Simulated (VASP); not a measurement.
# Sc2As3Se3 (P4/mmm) in VASP: relaxation of cell and atoms with PBE

Aim: the relaxation of cell and atoms of Sc2As3Se3 with PBE.

Program: VASP 6.6.1. These are calculated values, not measurements. Logs are shortened: lines on timing, memory, paths and dates and some standing lists are left out, and cuts for length are marked.

## Step 1: The cell of the first run

Symmetry: P4/mmm, No. 123, tetragonal system. Conventional cell: a = 4.386 Å, b = 4.386 Å, c = 9.619 Å, α = 90.00°, β = 90.00°, γ = 90.00°. Sc (site symmetry 4/mmm) has 4 Se at 2.19 Å within 2.9 Å. Within 2.9 Å of Sc (site symmetry 4/mmm) lie 2 As at 2.16 Å and 4 Se at 2.19 Å. As (site symmetry 4mm) has 1 Sc at 2.16 Å and 1 Se at 2.65 Å within 2.9 Å. Within 4.1 Å of As (site symmetry 4/mmm) lie 4 Se at 3.10 Å and 8 As at 4.08 Å. Se (site symmetry mmm) has 4 Sc at 2.19 Å within 2.9 Å. Se (site symmetry 4/mmm) has 6 As at 2.65 to 3.10 Å within 3.5 Å.

The cell was generated, and may not be a known phase.

## Step 2: Relaxation of cell and atoms, PBE

Contents of INCAR:

```
PREC = Accurate
ENCUT = 600
EDIFF = 1E-7
ISMEAR = 0
SIGMA = 0.2
LREAL = F
LASPH = T
NELM = 100
ALGO = Normal
ISIF = 3
LWAVE = F
LCHARG = F
GGA = PE
IBRION = 2
NSW = 36
EDIFFG = -0.08
```

Contents of KPOINTS:

```
regular mesh
0
Gamma
  4 4 2
```

Contents of POSCAR:

```
Sc2As3Se3
1.0
    4.3855587400      0.0000000000      0.0000000000
    0.0000000000      4.3855587400      0.0000000000
    0.0000000000      0.0000000000      9.6191690600
Sc As Se
2 3 3
Direct
    0.0000000000      0.0000000000      0.0000000000
    0.5000000000      0.5000000000      0.0000000000
    0.5000000000      0.5000000000      0.2250131100
    0.5000000000      0.5000000000      0.7749868900
    0.0000000000      0.0000000000      0.5000000000
    0.0000000000      0.5000000000      0.0000000000
    0.5000000000      0.0000000000      0.0000000000
    0.5000000000      0.5000000000      0.5000000000
```

Potentials or basis: VASP PAW PBE potentials, release 64 (Sc_sv, As, Se).

Command:

```
> cat potpaw_PBE.64/Sc_sv/POTCAR potpaw_PBE.64/As/POTCAR potpaw_PBE.64/Se/POTCAR > POTCAR
> mpirun -np 1 vasp_std > vasp.out
```

OUTCAR:

```text
PREC = Accurate
   ENCUT = 600
   EDIFF = 1E-7
   ISMEAR = 0
   LREAL = F
   LASPH = T
   NELM = 100
   ISIF = 3
   GGA = PE
   IBRION = 2
   NSW = 36
   EDIFFG = -0.08

 ion  position               nearest neighbor table
   1  0.000  0.000  0.000-   6 2.19   7 2.19   6 2.19   7 2.19   2 3.10   2 3.10   2 3.10   2 3.10

   2  0.500  0.500  0.000-   3 2.16   4 2.16   6 2.19   7 2.19   7 2.19   6 2.19   1 3.10   1 3.10
                             1 3.10   1 3.10
   3  0.500  0.500  0.225-   2 2.16   8 2.65
   4  0.500  0.500  0.775-   2 2.16   8 2.65
   5  0.000  0.000  0.500-
   6  0.000  0.500  0.000-   1 2.19   2 2.19   1 2.19   2 2.19
   7  0.500  0.000  0.000-   1 2.19   2 2.19   2 2.19   1 2.19
   8  0.500  0.500  0.500-   3 2.65   4 2.65

  LATTYP: Found a simple tetragonal cell.
 ALAT       =     4.3855587400
 C/A-ratio  =     2.1933736680

  Lattice vectors:

 A1 = (   4.3855587400,   0.0000000000,   0.0000000000)
 A2 = (   0.0000000000,   4.3855587400,   0.0000000000)
 A3 = (   0.0000000000,   0.0000000000,   9.6191690600)

Analysis of symmetry for initial positions (statically):
=====================================================================
 Subroutine PRICEL returns:
 Original cell was already a primitive cell.

 Routine SETGRP: Setting up the symmetry group for a
 simple tetragonal supercell.

 Subroutine GETGRP returns: Found 16 space group operations
 (whereof 16 operations were pure point group operations)
 out of a pool of 16 trial point group operations.

The static configuration has the point symmetry D_4h.

Analysis of symmetry for dynamics (positions and initial velocities):
=====================================================================
 Subroutine PRICEL returns:
 Original cell was already a primitive cell.

 Routine SETGRP: Setting up the symmetry group for a
 simple tetragonal supercell.

 Subroutine GETGRP returns: Found 16 space group operations
 (whereof 16 operations were pure point group operations)
 out of a pool of 16 trial point group operations.

The dynamic configuration has the point symmetry D_4h.

 Subroutine INISYM returns: Found 16 space group operations
 (whereof 16 operations are pure point group operations),
 and found     1 'primitive' translations

----------------------------------------------------------------------------------------

                                     Primitive cell

  volume of cell :     185.0067

  direct lattice vectors                    reciprocal lattice vectors
     4.385558740  0.000000000  0.000000000     0.228021116  0.000000000  0.000000000
     0.000000000  4.385558740  0.000000000     0.000000000  0.228021116  0.000000000
     0.000000000  0.000000000  9.619169060     0.000000000  0.000000000  0.103959084

  length of vectors
     4.385558740  4.385558740  9.619169060     0.228021116  0.228021116  0.103959084

  position of ions in fractional coordinates (direct lattice)
     0.000000000  0.000000000  0.000000000
     0.500000000  0.500000000  0.000000000
     0.500000000  0.500000000  0.225013110
     0.500000000  0.500000000  0.774986890
     0.000000000  0.000000000  0.500000000
     0.000000000  0.500000000  0.000000000
     0.500000000  0.000000000  0.000000000
     0.500000000  0.500000000  0.500000000

  ion indices of the primitive-cell ions
   primitive index   ion index
                 1           1
                 2           2
                 3           3
                 4           4
                 5           5
                 6           6
                 7           7
                 8           8

----------------------------------------------------------------------------------------

 KPOINTS: regular mesh

Automatic generation of k-mesh.
 Grid dimensions read from file:
 generate k-points for:    4    4    2

 Generating k-lattice:

  Cartesian coordinates                     Fractional coordinates (reciprocal lattice)
     0.057005279  0.000000000  0.000000000     0.250000000  0.000000000  0.000000000
     0.000000000  0.057005279  0.000000000     0.000000000  0.250000000  0.000000000
     0.000000000  0.000000000  0.051979542     0.000000000  0.000000000  0.500000000

  Length of vectors
     0.057005279  0.057005279  0.051979542

  Shift w.r.t. Gamma in fractional coordinates (k-lattice)
     0.000000000  0.000000000  0.000000000

 Subroutine IBZKPT returns following result:
 ===========================================

 Found     12 irreducible k-points:

 Following reciprocal coordinates:
            Coordinates               Weight
  0.000000  0.000000  0.000000      1.000000
  0.250000  0.000000  0.000000      4.000000
  0.500000  0.000000  0.000000      2.000000
  0.250000  0.250000  0.000000      4.000000
  0.500000  0.250000  0.000000      4.000000
  0.500000  0.500000  0.000000      1.000000
  0.000000  0.000000  0.500000      1.000000
  0.250000  0.000000  0.500000      4.000000
  0.500000  0.000000  0.500000      2.000000
  0.250000  0.250000  0.500000      4.000000
  0.500000  0.250000  0.500000      4.000000
  0.500000  0.500000  0.500000      1.000000
   k-points           NKPTS =     12   k-points in BZ     NKDIM =     12   number of bands    NBANDS=     33
   number of dos      NEDOS =    301   number of ions     NIONS =      8
   total plane-waves  NPLWV = 103680
   dimension x,y,z NGX =    36 NGY =   36 NGZ =   80
   dimension x,y,z NGXF=    72 NGYF=   72 NGZF=  160
   ions per type =               2   3   3
   NGX,Y,Z   is equivalent  to a cutoff of  13.65, 13.65, 13.83 a.u.
   NGXF,Y,Z  is equivalent  to a cutoff of  27.29, 27.29, 27.65 a.u.
 SYSTEM =  unknown system
   PREC   = accura    normal or accurate (medium, high low for compatibility)
   ISTART =      0    job   : 0-new  1-cont  2-samecut
   ICHARG =      2    charge: 1-file 2-atom 10-const
   ISPIN  =      1    spin polarized calculation?
   LNONCOLLINEAR =      F non collinear calculations
   LSORBIT =      F    spin-orbit coupling
   LASPH  =      T    aspherical Exc in radial PAW
   ENCUT  =  600.0 eV  44.10 Ry    6.64 a.u.   8.76  8.76 19.21*2*pi/ulx,y,z
   NELM   =    100;   NELMIN=  2; NELMDL= -5     # of ELM steps
   EDIFF  = 0.1E-06   stopping-criterion for ELM
   LREAL  =      F    real-space projection
   EDIFFG = -.8E-01   stopping-criterion for IOM
   NSW    =     36    number of steps for IOM
   IBRION =      2    ionic relax: 0-MD 1-quasi-New 2-CG
   NFREE  =      1    steps in history (QN), initial steepest desc. (CG)
   ISIF   =      3    stress and relaxation
   ISYM   =      2    0-nonsym 1-usesym 2-fastsym
   POTIM  = 0.5000    time-step for ionic-motion
   TEBEG  =    0.0;   TEEND  =   0.0 temperature during run
   PSTRESS=    0.0 pullay stress
   NELECT =      55.0000    total number of electrons
   NUPDOWN=      -1.0000    fix difference up-down
   EMIN   =  10.00;   EMAX   =-10.00  energy-range for DOS
   EFERMI =   0.00;   METHOD = LEGACY
   ISMEAR =     0;   SIGMA  =   0.20  broadening in eV -4-tet -1-fermi 0-gaus
   EFERMI_NEDOS =   21; number of points for ismear=-14 and -15
   IALGO  =     38    algorithm
   IMIX   =      4    mixing-type and parameters
     AMIX     =   0.40;   BMIX     =  1.00
     AMIX_MAG =   1.60;   BMIX_MAG =  1.00
  volume/ion in A,a.u.               =      23.13       156.06
  Fermi-wavevector in a.u.,A,eV,Ry     =   1.092614  2.064740 16.242695  1.193804
  Thomas-Fermi vector in A             =   2.228883
   LORBIT       =      0    0 simple, 1 ext, 2 COOP (PROOUT), +10 PAW based schemes
   GGA     = PE    functional components
   LHFCALC =     F    Hartree Fock is set to
   AEXX    =    0.0000 exact exchange contribution
   IVDW    =     0    specifies the selected vdW correction
   LEPSILON=     F    determine dielectric tensor
   LRPA    =     F    only Hartree local field effects (RPA)
 conjugate gradient relaxation of ions
 non-spin polarized calculation
 Gauss-broadening in eV      SIGMA  =   0.20
  energy-cutoff  :      600.00
  volume of cell :      185.01
 maximum number of plane-waves:      6230
 NGX is ok and might be reduce to    36

--------------------------------------- Ionic step        1  -------------------------------------------

 number of electron      55.0000001 magnetization

 Free energy of the ion-electron system (eV)
  ---------------------------------------------------
  ext. energy  EPLUGINS =         0.00000000
  ---------------------------------------------------
  free energy    TOTEN  =       -26.85960043 eV

  energy without entropy =      -26.73467180  energy(sigma->0) =      -26.79713611

------------------------ aborting loop because EDIFF is reached ----------------------------------------

  FORCE on cell =-STRESS in cart. coord.  units (eV):
  Direction    XX          YY          ZZ          XY          YZ          ZX
  --------------------------------------------------------------------------------------
  -------------------------------------------------------------------------------------
  Total       49.9805885     49.9805885     23.0563142      0.0000000     -0.0000000     -0.0000000
  in kB      432.8371467    432.8371467    199.6701034      0.0000000     -0.0000000     -0.0000000
  external PRESSURE =     355.1147989 kB  Pullay stress =       0.0000000 kB
[... 27 lines left out ...]
  energy  without entropy=      -26.7346717975  energy(sigma->0) =      -26.79713611

--------------------------------------- Ionic step        2  -------------------------------------------

 number of electron      54.9999983 magnetization

 E-fermi :  -0.0780     XC(G=0):  -6.8193

 val. band max:       -0.0918856047   @ k =   0.2500   0.2500   0.0000
 cond. band min:      -0.0711748296   @ k =   0.5000   0.2500   0.5000
 fundamental gap:      0.0207107751
 Fermi energy:        -0.0779611263

 k-point     1 :       0.0000    0.0000    0.0000
  band No.  band energies     occupation
      1     -51.6100      2.00000
      2     -50.4396      2.00000
      3     -30.3337      2.00000
      4     -30.1311      2.00000
      5     -30.1311      2.00000
      6     -29.1077      2.00000
[... 712 lines left out ...]
  energy  without entropy=      -35.8660433415  energy(sigma->0) =      -35.96425601

--------------------------------------- Ionic step        9  -------------------------------------------

 number of electron      55.0000013 magnetization

 Free energy of the ion-electron system (eV)
  ---------------------------------------------------
  ext. energy  EPLUGINS =         0.00000000
  ---------------------------------------------------
  free energy    TOTEN  =       -36.08121208 eV

  energy without entropy =      -35.87797911  energy(sigma->0) =      -35.97959559

 E-fermi :   1.4995     XC(G=0):  -7.8792

 val. band max:        1.4866275526   @ k =   0.5000   0.5000   0.0000
 cond. band min:       1.5333561694   @ k =   0.5000   0.2500   0.0000
 fundamental gap:      0.0467286169
 Fermi energy:         1.4994524745

 k-point     1 :       0.0000    0.0000    0.0000
  band No.  band energies     occupation
      1     -49.4905      2.00000
      2     -48.0185      2.00000
      3     -28.2381      2.00000
      4     -28.0860      2.00000
      5     -28.0860      2.00000
      6     -26.7865      2.00000
[... 456 lines left out ...]
  FREE ENERGIE OF THE ION-ELECTRON SYSTEM (eV)
  ---------------------------------------------------
  free  energy   TOTEN  =       -36.0812120759 eV

  energy  without entropy=      -35.8779791071  energy(sigma->0) =      -35.97959559

 reached required accuracy - stopping structural energy minimisation
```

Run time: 8.9 min. Hardware: 1 thread of Intel Xeon 6975P-C (Granite Rapids), shared host; peak memory 0.37 GiB.

Results:

| Item | Value |
| --- | --- |
| Free energy | -36.0812 eV |
| Relaxed volume | 33.65 Å³/atom |
| Relaxed cell | a = 5.192 Å, b = 5.192 Å, c = 9.985 Å, α = 90.00°, β = 90.00°, γ = 90.00° |
| Space group after relaxing (to 0.1 Å) | P4/mmm (No. 123) |
| Energy gained by relaxing | 1152.7 meV/atom |
| Ionic steps | 9 |
| Pressure after relaxing | 0.1 GPa |
| Largest force after relaxing | 0.032 eV/Å |
| Band gap on the k mesh | zero (an odd number of electrons rules out a gap without spin polarisation) |

Forces on the atoms (eV/Å):
```
Sc   0.000  0.000  0.000
Sc   0.000  0.000  0.000
As   0.000  0.000  0.032
As   0.000  0.000 -0.032
As   0.000  0.000  0.000
Se   0.000  0.000  0.000
Se   0.000  0.000  0.000
Se   0.000  0.000  0.000
```

The path:
| step | energy change (eV) | largest force (eV/Å) | pressure (GPa) | volume (Å³) |
| --- | --- | --- | --- | --- |
| 1 | 0.0000 | 6.7080 | 35.51 | 185.01 |
| 2 | -7.2457 | 0.5987 | -5.55 | 356.90 |
| 3 | -8.8910 | 1.3324 | -0.82 | 276.81 |
| 4 | -8.8925 | 1.2913 | -1.08 | 278.89 |
| 5 | -9.1080 | 0.9506 | -0.47 | 272.32 |
| 6 | -9.2004 | 0.1980 | 0.73 | 264.27 |
| 7 | -9.2028 | 0.3474 | 0.51 | 265.49 |
| 8 | -9.2029 | 0.3158 | 0.56 | 265.22 |
| 9 | -9.2216 | 0.0317 | 0.06 | 269.16 |

Final structure:
```xyz
8
Lattice="5.1920 0.0000 0.0000 0.0000 5.1920 0.0000 0.0000 0.0000 9.9848" Properties=species:S:1:pos:R:3 pbc="T T T"
Sc    0.0000    0.0000    0.0000
Sc    2.5960    2.5960    0.0000
As    2.5960    2.5960    2.6134
As    2.5960    2.5960    7.3715
As    0.0000    0.0000    4.9924
Se    0.0000    2.5960    0.0000
Se    2.5960    0.0000    0.0000
Se    2.5960    2.5960    4.9924
```

Levels at points of the mesh, in eV from the Fermi level:
| k point | band 25 | band 26 | band 27 | band 28 | band 29 | band 30 |
| --- | --- | --- | --- | --- | --- | --- |
| (0.00, 0.00, 0.00) | -1.24 | -1.05 | -1.04 | -0.36 | 0.42 | 0.42 |
| (0.50, 0.00, 0.00) | -0.95 | -0.83 | -0.54 | -0.18 | -0.15 | 0.32 |
| (0.50, 0.50, 0.00) | -0.37 | -0.30 | -0.30 | -0.01 | -0.01 | 0.63 |
| (0.00, 0.00, 0.50) | -0.70 | -0.70 | -0.52 | -0.21 | -0.21 | 0.49 |
| (0.50, 0.00, 0.50) | -0.54 | -0.31 | -0.19 | -0.19 | 0.28 | 0.33 |
| (0.50, 0.50, 0.50) | -0.96 | -0.41 | -0.03 | 0.38 | 0.38 | 0.82 |

Caveat: the volume moved by over 15 % at a fixed basis, so the end points are rough; an odd number of electrons without spin polarisation forces a metal; a magnetic or distorted state may lie lower.

The gap in the log of VASP goes by the Fermi energy; the results here count the filled bands.